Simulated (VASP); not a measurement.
Input of a VASP 6.6.1 run:

INCAR

```
PREC = Accurate ; ENCUT = 600
EDIFF = 1E-7 ; ISMEAR = 0
SIGMA = 0.02 ; LREAL = F
LASPH = T ; NELM = 120
ALGO = Normal ; ISIF = 3
LWAVE = F ; LCHARG = F
GGA = PS ; IBRION = 2
NSW = 100 ; EDIFFG = -0.002
PSTRESS = 226.0 ; GGA_COMPAT = F
NELMIN = 4
```

Contents of KPOINTS:

```
regular mesh
0
Gamma
  10 10 10
```

File POSCAR:

```
MgO
1.0
    0.0000000000      2.1085000000      2.1085000000
    2.1085000000      0.0000000000      2.1085000000
    2.1085000000      2.1085000000      0.0000000000
Mg O
1 1
Direct
    0.0000000000      0.0000000000      0.0000000000
    0.5000000000      0.5000000000      0.5000000000
```

Potentials or basis: VASP PAW PBE potentials, release 64 (Mg, O).

Launch:

```console
$ cat potpaw_PBE.64/Mg/POTCAR potpaw_PBE.64/O/POTCAR > POTCAR
$ mpirun -np 1 vasp_std > vasp.out
```

Task: What does it give for the band gap on the k mesh?

Result: 5.82 eV.

Task: What does it give for the space group after relaxing (to 0.1 Å)?

Result: Fm-3m (No. 225).

Task: Estimate the relaxed volume.

Result: 8.33 Å³/atom.

Task: What does it give for the relaxed cell?

Result: a = 2.867 Å, b = 2.867 Å, c = 2.867 Å, α = 60.00°, β = 60.00°, γ = 60.00°.

Final structure:
```
CELL_PARAMETERS angstrom
0.00000 2.02725 2.02725
2.02725 0.00000 2.02725
2.02725 2.02725 0.00000
ATOMIC_POSITIONS crystal
Mg 0.00000 0.00000 0.00000
O 0.50000 0.50000 0.50000
```

Caveat: the cell is relaxed towards a set pressure, so the run minimises the enthalpy, not the energy; the PAW data sets were made with another functional, which shifts forces and pressure a little. As with any semilocal functional, this PBEsol gap is likely too small.

Time and hardware: the PBEsol cell relaxation behind this (2 atoms in its input) took 24 s of wall time on one MPI rank of Intel Xeon 8481C. The host was shared with other jobs.
